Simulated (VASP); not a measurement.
Runs of VASP 6.6.1 on BN. The structure is that of space group P6_3/mmc (No. 194), or close to it. The cells are those of the table. 

| cell | gap on the mesh (eV) | pressure (GPa) |
| --- | --- | --- |
| a = 2.498, b = 2.498, c = 6.636 Å, angles 90.0, 90.0, 120.0°, 4 atoms | 4.18 | 2.3 |
| a = 2.430, b = 2.430, c = 6.454 Å, angles 90.0, 90.0, 120.0°, 4 atoms | (b) | 26.5 |
| a = 2.453, b = 2.453, c = 6.516 Å, angles 90.0, 90.0, 120.0°, 4 atoms | (a) | 17.4 |
| a = 2.542, b = 2.542, c = 6.752 Å, angles 90.0, 90.0, 120.0°, 4 atoms | 4.12 | -9.6 |
| a = 2.563, b = 2.563, c = 6.808 Å, angles 90.0, 90.0, 120.0°, 4 atoms | 4.09 | -14.5 |
| a = 2.520, b = 2.520, c = 6.694 Å, angles 90.0, 90.0, 120.0°, 4 atoms | 4.15 | -4.0 |
| a = 2.476, b = 2.476, c = 6.576 Å, angles 90.0, 90.0, 120.0°, 4 atoms | 4.21 | 9.4 |

Alike in all rows: task single point; level PBEsol; potentials or basis VASP PAW PBE potentials, release 64 (B, N); no spin polarisation; k mesh 12 × 12 × 4; cutoff (eV) 600; smearing gaussian 0.01 eV.

Task: Fill in the values left out.

Result: (a) 4.23; (b) 4.26.

Caveats: the PAW data sets were made with another functional, which shifts forces and pressure a little; this functional lacks dispersion, which binds layers or chains, so the pressure and a relaxed spacing across them are unreliable; the stress differs along the axes, from 2 to 39 GPa (at least some runs); the stress differs along the axes, from 1 to 25 GPa (at least some runs); the stress differs along the axes, from -15 to 0 GPa (at least some runs); the stress differs along the axes, from -22 to 0 GPa (at least some runs); the stress differs along the axes, from -6 to 0 GPa (at least some runs).

A k mesh can miss the band edges.

Run times: 7 timed runs behind this (PBEsol single point; inputs of 4 atoms) took 26 to 35 s of wall time each (median 30 s), on one MPI rank of Intel Xeon Platinum 8488C (Sapphire Rapids). Launch command: `mpirun -np 1 vasp_std > vasp.out`. The hosts were shared, so the times are rough.
